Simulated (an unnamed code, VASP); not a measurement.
One calculation of Ni, two programs

Contents of INCAR:

```
PREC = Accurate
ENCUT = 520
EDIFF = 1E-6
ISMEAR = -1
SIGMA = 0.05
LREAL = F
LASPH = T
NELM = 150
ALGO = Normal
ISIF = 2
LWAVE = F
LCHARG = F
ISPIN = 2
MAGMOM = 1 1 1 1
LORBIT = 11
LMAXMIX = 4
LDIPOL = T
IDIPOL = 3
DIPOL = 0.5 0.5 0.500
GGA = PE
NBANDS = 32
```

File KPOINTS:

```
Automatic mesh
0
Gamma
  19 19 1
```

Contents of POSCAR:

```
Ni
1.0
    2.4880369258      0.0000000000      0.0000000000
   -1.2440184629      2.1547031833      0.0000000000
    0.0000000000      0.0000000000     22.0944000000
Ni
4
Direct
    0.0000000000      0.0000000000      0.3620822261
    0.3333333340      0.6666666660      0.4540274083
    0.6666666670      0.3333333330      0.5459725911
    0.0000000000      0.0000000000      0.6379177739
```

Input for the unnamed code:

```yaml
crystal:
  lattice:
    - [2.4880369258, 0.0, 0.0]
    - [-1.2440184629, 2.1547031833, 0.0]
    - [0.0, 0.0, 22.0944]
  atoms:
    - { symbol: Ni, position: [0.0, 0.0, 0.3620822261], spin: 1.0 }
    - { symbol: Ni, position: [0.333333334, 0.666666666, 0.4540274083], spin: 1.0 }
    - { symbol: Ni, position: [0.666666667, 0.333333333, 0.5459725911], spin: 1.0 }
    - { symbol: Ni, position: [0.0, 0.0, 0.6379177739], spin: 1.0 }
magnetization:
  spin_polarized: true
kpoints:
  mp_grid: { grid: [19, 19, 1] }
scf:
  occupations: { method: fermi_dirac, width: 0.05 }
hamiltonian:
  xc: pbe
  pseudopotentials: { kind: all_electron, lapw: { basis_error: 0.001 } }
output:
  forces: true
  stress: true
  eigenvalues: true
  populations: true
  dos: { projected: true, de: 0.2, e_range: [-14, 8] }
efield:
  axis: 3
  amplitude: 0
  dipole_correction: true
```

Alike in both runs: task single point; functional PBE; k mesh 19 × 19 × 1; occupations fermi-dirac, width 0.05 eV; collinear spin.

```csv
,VASP,unnamed code
version,VASP 6.6.1,unnamed code
potentials or method,"VASP PAW PBE potentials, release 64 (Ni), cutoff 520 eV","all-electron LAPW, scalar-relativistic"
```

```tsv
	VASP	unnamed code	unnamed code less VASP
rms of the force components (eV/Å)	0.068	0.068	-0.0004
net moment per atom (μB)	0.66	0.67	+0.008
size of the moment on the site where the two differ most (μB)	0.68	0.71	+0.024
```

Site moments also hang on the region over which each program counts them. Atom by atom the forces differ by 0.002 eV/Å (rms over components). The unnamed code ran all-electron here, and VASP with PAW potentials.

Time and hardware:

- unnamed code: 242 s of wall time on 2 threads of an Intel Xeon Platinum 8375C (Ice Lake), started by `dft run input.yaml --threads 2 --pin off --max-ram 6144MiB --backend cpu --events-out ev --progress --plain --runs-dir out`.

Each run was timed once on a host shared with other jobs, which can slow it. A run may also have computed things that aren't shown. The unnamed code was a development build. These times show the scale of the cost.
